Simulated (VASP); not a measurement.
Cu:

```
Cu
1.0
     0.00000    1.79096    1.79096
     1.79096    0.00000    1.79096
     1.79096    1.79096    0.00000
Cu
1
Direct
  0.00000 0.00000 0.00000
```

| Item | Value |
| --- | --- |
| Program | VASP 6.6.1 |
| Task | relaxation of cell and atoms |
| Functional | PBE |
| Potentials or basis | VASP PAW PBE potentials, release 64 (Cu) |
| Cutoff | 600 eV |
| k mesh | 20 × 20 × 20 |
| Occupations | gaussian, width 0.1 eV |
| Spin | no spin polarisation |

At the start: pressure 6.8 GPa; volume 11.49 Å³/atom.

How do energy, volume and symmetry change on relaxing?

Over 3 steps the energy falls by 10.5 meV/atom and the volume is 12.01 Å³/atom (+4.5 %); space group Fm-3m (No. 225, to 0.1 Å) before and after.

The path:
| step | energy change (eV) | largest force (eV/Å) | pressure (GPa) | volume (Å³) |
| --- | --- | --- | --- | --- |
| 1 | 0.0000 | 0.0000 | 6.79 | 11.49 |
| 2 | -0.0072 | 0.0000 | -3.26 | 12.32 |
| 3 | -0.0105 | 0.0000 | 0.02 | 12.01 |

Final structure:
```cif
data_structure
_symmetry_space_group_name_H-M 'P 1'
_symmetry_Int_Tables_number 1
_cell_length_a 2.5703
_cell_length_b 2.5703
_cell_length_c 2.5703
_cell_angle_alpha 60.000
_cell_angle_beta 60.000
_cell_angle_gamma 60.000
_cell_volume 12.01
loop_
_atom_site_label
_atom_site_type_symbol
_atom_site_fract_x
_atom_site_fract_y
_atom_site_fract_z
_atom_site_occupancy
Cu1 Cu 0.00000 0.00000 0.00000 1
```

Time and hardware: the PBE cell relaxation behind this took 1.8 min on one MPI rank of Intel Xeon 8259CL. Launch command: `mpirun -np 1 vasp_std > vasp.out`. The host was shared with other jobs.
